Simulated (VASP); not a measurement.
# ZrSi7 (R-3m) in VASP: single point with PBE

Aim: the single point of ZrSi7 with PBE.

Everything below comes from runs of VASP 6.6.1. Logs are shortened: lines on timing, memory, paths and dates and some standing lists are left out, and cuts for length are marked.

### 1 The cell of the first run

It takes space group R-3m (No. 166, trigonal). The conventional cell has a = 7.732 Å, b = 7.732 Å, c = 7.624 Å, α = 90.00°, β = 90.00°, γ = 120.00°. Within 3.6 Å of Zr (site symmetry -3m) lie 18 Si at 2.69 to 3.58 Å. Within 3.1 Å of Si (site symmetry 2) lie 7 Si at 2.35 to 2.82 Å and 1 Zr at 2.69 Å. Si (site symmetry -3m) has 12 Si at 2.82 Å and 2 Zr at 3.81 Å within 3.9 Å.

The cell was generated, and may not be a known phase.

### 2 Single point, PBE

The input, INCAR:

```
SYSTEM = ZrSi7
ALGO = Normal
EDIFF = 1E-6
ENCUT = 500
GGA = PE
GGA_COMPAT = .FALSE.
ISIF = 2
ISMEAR = 0
LASPH = .TRUE.
LCHARG = .TRUE.
LELF = .TRUE.
LREAL = .FALSE.
LVHAR = .TRUE.
LWAVE = .FALSE.
NBANDS = 30
NELM = 120
PREC = Accurate
SIGMA = 0.2
```

The input, KPOINTS:

```
k-points
0
G
  3 3 3
  0 0 0
```

The input, POSCAR:

```
ZrSi7
1.0
    3.8660154728      2.2320450749      2.5413941524
   -3.8660154728      2.2320450749      2.5413941524
    0.0000000000     -4.4640901468      2.5413941551
Zr Si
1 7
Direct
    0.0000000000      0.0000000000      0.0000000000
    0.3481211915      0.6518788085      0.0000000000
    0.0000000000      0.3481211915      0.6518788085
    0.6518788085      0.0000000000      0.3481211915
    0.6518788085      0.3481211915      0.0000000000
    0.0000000000      0.6518788085      0.3481211915
    0.3481211915      0.0000000000      0.6518788085
    0.5000000000      0.5000000000      0.5000000000
```

Potentials or basis: VASP PAW PBE potentials, release 64 (Zr_sv, Si).

The run is started by

```
$ cat potpaw_PBE.64/Zr_sv/POTCAR potpaw_PBE.64/Si/POTCAR > POTCAR
$ mpirun -np 1 vasp_std > vasp.out
```

OUTCAR:

```text
SYSTEM = ZrSi7
   EDIFF = 1E-6
   ENCUT = 500
   GGA = PE
   ISIF = 2
   ISMEAR = 0
   LASPH = .TRUE.
   LREAL = .FALSE.
   NELM = 120
   PREC = Accurate

 ion  position               nearest neighbor table
   1  0.000  0.000  0.000-   3 2.69   4 2.69   6 2.69   7 2.69   2 2.69   5 2.69
   2  0.348  0.652  0.000-   5 2.35   4 2.55   3 2.55   6 2.69   7 2.69   1 2.69   8 2.82   8 2.82

   3  0.000  0.348  0.652-   6 2.35   4 2.55   2 2.55   5 2.69   1 2.69   7 2.69   8 2.82   8 2.82

   4  0.652  0.000  0.348-   7 2.35   3 2.55   2 2.55   5 2.69   1 2.69   6 2.69   8 2.82   8 2.82

   5  0.652  0.348  0.000-   2 2.35   6 2.55   7 2.55   3 2.69   4 2.69   1 2.69   8 2.82   8 2.82

   6  0.000  0.652  0.348-   3 2.35   7 2.55   5 2.55   2 2.69   1 2.69   4 2.69   8 2.82   8 2.82

   7  0.348  0.000  0.652-   4 2.35   6 2.55   5 2.55   2 2.69   1 2.69   3 2.69   8 2.82   8 2.82

   8  0.500  0.500  0.500-   4 2.82   6 2.82   7 2.82   3 2.82   4 2.82   3 2.82   7 2.82   6 2.82
                             2 2.82   5 2.82   2 2.82   5 2.82

  LATTYP: Found a trigonal (rhomboedric) cell.
 ALAT       =     5.1368068963
 COS(alpha) =    -0.1328455198

  Lattice vectors:

 A1 = (   3.8660154728,   2.2320450749,   2.5413941524)
 A2 = (  -3.8660154728,   2.2320450749,   2.5413941524)
 A3 = (   0.0000000000,  -4.4640901468,   2.5413941551)

Analysis of symmetry for initial positions (statically):
=====================================================================
 Subroutine PRICEL returns:
 Original cell was already a primitive cell.

 Routine SETGRP: Setting up the symmetry group for a
 trigonal (rhombohedral) supercell.

 Subroutine GETGRP returns: Found 12 space group operations
 (whereof 12 operations were pure point group operations)
 out of a pool of 12 trial point group operations.

The static configuration has the point symmetry D_3d.

Analysis of symmetry for dynamics (positions and initial velocities):
=====================================================================
 Subroutine PRICEL returns:
 Original cell was already a primitive cell.

 Routine SETGRP: Setting up the symmetry group for a
 trigonal (rhombohedral) supercell.

 Subroutine GETGRP returns: Found 12 space group operations
 (whereof 12 operations were pure point group operations)
 out of a pool of 12 trial point group operations.

The dynamic configuration has the point symmetry D_3d.

 Subroutine INISYM returns: Found 12 space group operations
 (whereof 12 operations are pure point group operations),
 and found     1 'primitive' translations

[... 94 lines left out ...]
   ISYM   =      2    0-nonsym 1-usesym 2-fastsym
   POTIM  = 0.5000    time-step for ionic-motion
   TEBEG  =    0.0;   TEEND  =   0.0 temperature during run
   PSTRESS=    0.0 pullay stress
   NELECT =      40.0000    total number of electrons
   NUPDOWN=      -1.0000    fix difference up-down
   EMIN   =  10.00;   EMAX   =-10.00  energy-range for DOS
   EFERMI =   0.00;   METHOD = LEGACY
   ISMEAR =     0;   SIGMA  =   0.20  broadening in eV -4-tet -1-fermi 0-gaus
   EFERMI_NEDOS =   21; number of points for ismear=-14 and -15
   IALGO  =     38    algorithm
   IMIX   =      4    mixing-type and parameters
     AMIX     =   0.40;   BMIX     =  1.00
     AMIX_MAG =   1.60;   BMIX_MAG =  1.00
  volume/ion in A,a.u.               =      16.45       110.99
  Fermi-wavevector in a.u.,A,eV,Ry     =   1.100774  2.080162 16.486230  1.211704
  Thomas-Fermi vector in A             =   2.237191
   LORBIT       =      0    0 simple, 1 ext, 2 COOP (PROOUT), +10 PAW based schemes
   GGA     = PE    functional components
   LHFCALC =     F    Hartree Fock is set to
   AEXX    =    0.0000 exact exchange contribution
   IVDW    =     0    specifies the selected vdW correction
   LEPSILON=     F    determine dielectric tensor
   LRPA    =     F    only Hartree local field effects (RPA)
 non-spin polarized calculation
 Gauss-broadening in eV      SIGMA  =   0.20
  energy-cutoff  :      500.00
  volume of cell :      131.58
 maximum number of plane-waves:      3349
 NGX is ok and might be reduce to    40

 number of electron      40.0000003 magnetization

 Free energy of the ion-electron system (eV)
  ---------------------------------------------------
  ext. energy  EPLUGINS =         0.00000000
  ---------------------------------------------------
  free energy    TOTEN  =       -44.22800079 eV

  energy without entropy =      -44.14177294  energy(sigma->0) =      -44.18488687

 E-fermi :   9.3356     XC(G=0): -10.8502

 val. band max:        9.1141298876   @ k =  -0.3333   0.3333   0.3333
 cond. band min:       9.3360947484   @ k =   0.0000   0.0000   0.0000
 fundamental gap:      0.2219648607
 Fermi energy:         9.3355698844

 k-point     1 :       0.0000    0.0000    0.0000
  band No.  band energies     occupation
      1     -40.0273      2.00000
      2     -18.2034      2.00000
      3     -18.1049      2.00000
      4     -18.1049      2.00000
      5      -4.1184      2.00000
      6       0.7339      2.00000
[... 187 lines left out ...]
     29      12.5263      0.00000
     30      12.9041      0.00000

------------------------ aborting loop because EDIFF is reached ----------------------------------------

  FORCE on cell =-STRESS in cart. coord.  units (eV):
  Direction    XX          YY          ZZ          XY          YZ          ZX
  --------------------------------------------------------------------------------------
  -------------------------------------------------------------------------------------
  Total        0.5192113      0.5192113      0.2405428      0.0000000     -0.0000000      0.0000000
  in kB        6.3221511      6.3221511      2.9289575      0.0000000     -0.0000000      0.0000000
  external PRESSURE =       5.1910866 kB  Pullay stress =       0.0000000 kB

 VOLUME and BASIS-vectors are now :
 -----------------------------------------------------------------------------
  energy-cutoff  :      500.00
  volume of cell :      131.58
      direct lattice vectors                 reciprocal lattice vectors
     3.866015473  2.232045075  2.541394152     0.129332126  0.074669938  0.131161604
    -3.866015473  2.232045075  2.541394152    -0.129332126  0.074669938  0.131161604
     0.000000000 -4.464090147  2.541394155     0.000000000 -0.149339875  0.131161604

 POSITION                                       TOTAL-FORCE (eV/Angst)
 -----------------------------------------------------------------------------------
      0.00000      0.00000      0.00000         0.000000      0.000000      0.000000
     -1.17433      2.23205      2.54139         0.000310      0.000000     -0.000000
     -1.34584     -2.13302      2.54139        -0.000155      0.000269     -0.000000
      2.52017     -0.09902      2.54139        -0.000155     -0.000269      0.000000
      1.17433      2.23205      2.54139        -0.000310     -0.000000      0.000000
     -2.52017     -0.09902      2.54139         0.000155     -0.000269      0.000000
      1.34584     -2.13302      2.54139         0.000155      0.000269     -0.000000
      0.00000      0.00000      3.81209         0.000000     -0.000000      0.000000
 -----------------------------------------------------------------------------------
    total drift:                                0.000000      0.000000      0.000000

  FREE ENERGIE OF THE ION-ELECTRON SYSTEM (eV)
  ---------------------------------------------------
  free  energy   TOTEN  =       -44.2280007918 eV

  energy  without entropy=      -44.1417729428  energy(sigma->0) =      -44.18488687
```

stdout:

```text
POSCAR found type information on POSCAR ZrSi
 POSCAR found :  2 types and       8 ions
 scaLAPACK will be used
 LDA part: xc-table for (Slater+PW92), standard interpolation
 POSCAR, INCAR and KPOINTS ok, starting setup
 FFT: planning ... GRIDC
 FFT: planning ... GRID_SOFT
 FFT: planning ... GRID
 WAVECAR not read
 entering main loop
```

Wall time 28 s (1 thread of Intel Xeon 8481C, shared host); peak memory 0.23 GiB.

What came out:

| Property | Result |
| --- | --- |
| Free energy | -44.2280 eV |
| Pressure | 0.5 GPa |
| Band gap on the k mesh | zero (bands 20 and 21 overlap by 1.26 eV) |

Stress tensor (GPa, compression positive):
```
0.63 0.00 0.00
0.00 0.63 0.00
0.00 0.00 0.29
```

Caveat: the k points lie up to 0.42 Å⁻¹ apart, too coarse for converged energies and pressures of a metal.

The gap in the log of VASP goes by the Fermi energy; the results here count the filled bands.